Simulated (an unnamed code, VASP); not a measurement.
# BeS in VASP and in the unnamed code

INCAR

```
ALGO = Normal
EDIFF = 1E-6
ENCUT = 520
GGA = PE
ISIF = 2
ISMEAR = -1
LASPH = True
LCHARG = True
LELF = True
LREAL = False
LVHAR = True
LWAVE = False
NBANDS = 11
NELM = 80
PREC = Accurate
SIGMA = 0.05
```

Contents of KPOINTS:

```
k-points
0
Gamma
  9 9 9
```

Contents of POSCAR:

```
BeS
1.0
    0.0000000000      2.4250000000      2.4250000000
    2.4250000000      0.0000000000      2.4250000000
    2.4250000000      2.4250000000      0.0000000000
S Be
1 1
Direct
    0.7546250000      0.7595160000      0.7327580000
   -0.0024890000     -0.0094740000      0.0016710000
```

The input input.yaml:

```yaml
crystal:
  lattice:
    - [0.0, 2.425, 2.425]
    - [2.425, 0.0, 2.425]
    - [2.425, 2.425, 0.0]
  atoms:
    - { symbol: S, position: [0.754625, 0.759516, 0.732758] }
    - { symbol: Be, position: [-0.002489, -0.009474, 0.001671] }
kpoints:
  mp_grid: { grid: [9, 9, 9] }
scf:
  occupations: { method: fermi_dirac, width: 0.05 }
hamiltonian:
  xc: pbe
  pseudopotentials: { kind: all_electron, lapw: { basis_error: 0.001 } }
output:
  forces: true
  stress: true
  eigenvalues: true
  populations: true
```

Change from the starting cell: atoms moved at random, drawn with an rms of 0.05 Å.

Alike in both runs: task single point; functional PBE; k mesh 9 × 9 × 9; occupations fermi-dirac, width 0.05 eV; no spin polarisation.

|  | VASP | unnamed code |
| --- | --- | --- |
| version | VASP 6.6.1 | unnamed code |
| potentials or method | VASP PAW PBE potentials, release 64 (S, Be), cutoff 520 eV | all-electron LAPW, scalar-relativistic |

|  | VASP | unnamed code | unnamed code less VASP |
| --- | --- | --- | --- |
| gap on the k mesh at the Fermi level (eV) | 2.97 | 2.97 | -0.003 |
| least direct gap on the mesh (eV) | 5.37 | 5.35 | -0.019 |
| pressure (GPa) | 1.8 | 1.8 | -0.03 |
| traceless stress, the component that is largest in VASP (GPa) | 1.61 | 1.60 | -0.012 |
| rms of the force components (eV/Å) | 0.339 | 0.339 | +0.0005 |

Atom by atom the forces differ by 0.001 eV/Å (rms over components). The unnamed code ran all-electron here, and VASP with PAW potentials.

Run times:

- unnamed code: 65 s of wall time on 1 thread of an Arm Neoverse N1, started by `dft run input.yaml --threads 1 --pin off --max-ram 2560MiB --backend cpu --events-out ev --progress --plain --runs-dir out`.

Each run was timed once on a host shared with other jobs, which can slow it. A time includes anything else that the run computed. The unnamed code was a development build. These times show the scale of the cost.
